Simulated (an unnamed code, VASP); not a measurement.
**ZnCd3SO: VASP beside the unnamed code**

```xyz
6
Lattice="5.3581 0.0000 0.0000 0.0000 5.3581 0.0000 0.0000 0.0000 4.8432" Properties=species:S:1:pos:R:3 pbc="T T T"
Zn    0.0000    0.0000    2.4216
Cd    0.0000    2.6790    2.4216
Cd    2.6790    0.0000    2.4216
Cd    0.0000    0.0000    0.0000
S     2.6790    2.6790    2.4216
O     2.6790    2.6790    0.0000
```

Alike in both runs: functional PBE; k mesh 4 × 4 × 4; occupations gaussian, width 0.1 eV; no spin polarisation.

The unnamed code relaxed the structure, and its values are those at the end. VASP's run is a single point on that final structure, the one shown.

|  | VASP | unnamed code |
| --- | --- | --- |
| version | VASP 6.6.1 | unnamed code |
| potentials or method | VASP PAW PBE potentials, release 64 (Zn, Cd, S, O) | scalar-relativistic, plane waves, PAW |
| plane-wave cutoff (eV) | 520 | 420 |
| valence electrons in the cell | 60 | 84 |

The unnamed code gave:

```
gap on the k mesh at the Fermi level (eV) : none
pressure (GPa)                            : 0.0
```

Which values does VASP return?

gap on the k mesh at the Fermi level (eV): none; pressure (GPa): 0.3.

A gap of «none» marks a metal or a gap that the smearing closes. VASP's potentials hold 60 valence electrons a cell and the unnamed code's 84, so a difference there can come from the potentials and not from the codes.

Cost of the runs:

|  | VASP | unnamed code |
| --- | --- | --- |
| wall time | not given | 29 s |
| run on | 1 core | 1 thread |
| processor | Intel Xeon 6975P-C (Granite Rapids) | Intel Xeon 6975P-C (Granite Rapids) |
| launch command | `mpirun -np 1 vasp_std > vasp.out` | `dft run input.yaml --threads 1 --pin off --max-ram 2560MiB --backend cpu --events-out ev --progress --plain --runs-dir out` |

Each time is that of a single run on a host shared with other jobs, which can slow it. The unnamed code's time covers its whole relaxation, of 5 steps. The unnamed code was a development build. These times show the scale of the cost.
